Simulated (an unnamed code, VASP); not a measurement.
## Two plane-wave programs on Sn3Br2

Contents of INCAR:

```
SYSTEM = Sn3Br2
PREC = Accurate ; ENCUT = 500
EDIFF = 1E-7 ; ISMEAR = 0
SIGMA = 0.1 ; LREAL = .False.
LASPH = .True. ; NELM = 120
ALGO = Normal ; ISIF = 3
LWAVE = .False. ; LCHARG = .False.
GGA = PE ; IBRION = 2
NSW = 90 ; EDIFFG = -0.04
GGA_COMPAT = .False. ; NELMIN = 4
```

Contents of KPOINTS:

```
Automatic mesh
0
Gamma
  6 6 4
  0 0 0
```

POSCAR

```
Sn3Br2
1.0
    4.6265549792      0.0000000000      0.0000000000
   -2.3132774896      4.0067141440      0.0000000000
    0.0000000000      0.0000000000      7.1981680260
Sn Br
3 2
Direct
    0.0000000000      0.0000000000      0.0000000000
    0.3333333333      0.6666666667      0.6450000000
    0.6666666667      0.3333333333      0.3550000000
    0.3333333333      0.6666666667      0.2450000000
    0.6666666667      0.3333333333      0.7550000000
```

Input for the unnamed code:

```yaml
crystal:
  lattice:
    - [4.6265549792, 0.0, 0.0]
    - [-2.3132774896, 4.006714144, 0.0]
    - [0.0, 0.0, 7.198168026]
  atoms:
    - { symbol: Sn, position: [0.0, 0.0, 0.0] }
    - { symbol: Sn, position: [0.3333333333, 0.6666666667, 0.645] }
    - { symbol: Sn, position: [0.6666666667, 0.3333333333, 0.355] }
    - { symbol: Br, position: [0.3333333333, 0.6666666667, 0.245] }
    - { symbol: Br, position: [0.6666666667, 0.3333333333, 0.755] }
basis:
  ecutwfc: 420
kpoints:
  mp_grid: { grid: [6, 6, 4] }
hamiltonian:
  xc: pbe
scf:
  occupations: { method: gaussian, width: 0.1 }
  lower_state_search: "off"
output:
  forces: true
  stress: true
  eigenvalues: true
relax:
  adjacent_minimum: "off"
  f_tol: 0.04
  max_steps: 70
  cell: { stress_tol: 0.4 }
```

Alike in both runs: task relaxation of cell and atoms; functional PBE; k mesh 6 × 6 × 4; occupations gaussian, width 0.1 eV; no spin polarisation.

```csv
,VASP,unnamed code
version,VASP 6.6.1,unnamed code
potentials or method,"VASP PAW PBE potentials, release 64 (Sn_d, Br), cutoff 500 eV","scalar-relativistic, plane waves, PAW"
valence electrons in the cell,56,56
```

VASP gave:

* gap on the k mesh at the Fermi level, each at its own relaxed structure (eV): none
* relaxed volume (Å³/atom): 39.75
* relaxed length of the cell vector where the two differ most in proportion (Å): 10.794

Which values does the unnamed code return?

gap on the k mesh at the Fermi level, each at its own relaxed structure (eV): none; relaxed volume (Å³/atom): 43.15; relaxed length of the cell vector where the two differ most in proportion (Å): 11.929.

A gap of «none» marks a metal or a gap that the smearing closes. One of these differences is far larger than is usual between the two programs; its cause wasn't traced.

Noted on VASP's run: the volume moved by over 15 %.

Run times:

- unnamed code: 230 s of wall time on 1 thread of an Arm Neoverse V1, started by `dft run input.yaml --threads 1 --pin off --max-ram 2560MiB --backend cpu --events-out ev --progress --plain --runs-dir out`.

Each run was timed once on a host shared with other jobs, which can slow it. The unnamed code's time covers its whole relaxation, of 23 steps. The unnamed code was a development build. These times show the scale of the cost.
